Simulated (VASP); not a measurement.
Input of a VASP 6.6.1 run:

File INCAR:

```
PREC = Accurate ; ENCUT = 600
EDIFF = 1E-6 ; ISMEAR = -1
SIGMA = 0.1 ; LREAL = False
LASPH = True ; NELM = 120
ALGO = Normal ; ISIF = 2
LWAVE = False ; LCHARG = False
GGA = RE ; NBANDS = 10
GGA_COMPAT = False
```

File KPOINTS:

```
regular mesh
0
Gamma
  14 14 14
```

Contents of POSCAR:

```
Os
1.0
    0.0000000000      1.9334946288      1.9334946288
    1.9334946288      0.0000000000      1.9334946288
    1.9334946288      1.9334946288      0.0000000000
Os
1
Direct
    0.0000000000      0.0000000000      0.0000000000
```

Potentials or basis: VASP PAW PBE potentials, release 64 (Os).

Command:

```console
$ cat potpaw_PBE.64/Os/POTCAR > POTCAR
$ mpirun -np 1 vasp_std > vasp.out
```

(1) Estimate the band gap on the k mesh.

(2) Predict the pressure.

## Answers

(1) zero (bands 4 and 5 overlap by 3.56 eV).

(2) -0.2 GPa.

Caveat: the PAW data sets were made with another functional, which shifts forces and pressure a little; spin-orbit coupling is left out, which moves the levels of the heavy elements.

The revPBE single point behind this took 11 s of wall time on one MPI rank of Intel Xeon Platinum 8488C (Sapphire Rapids). The host was shared with other jobs, which can slow a run.
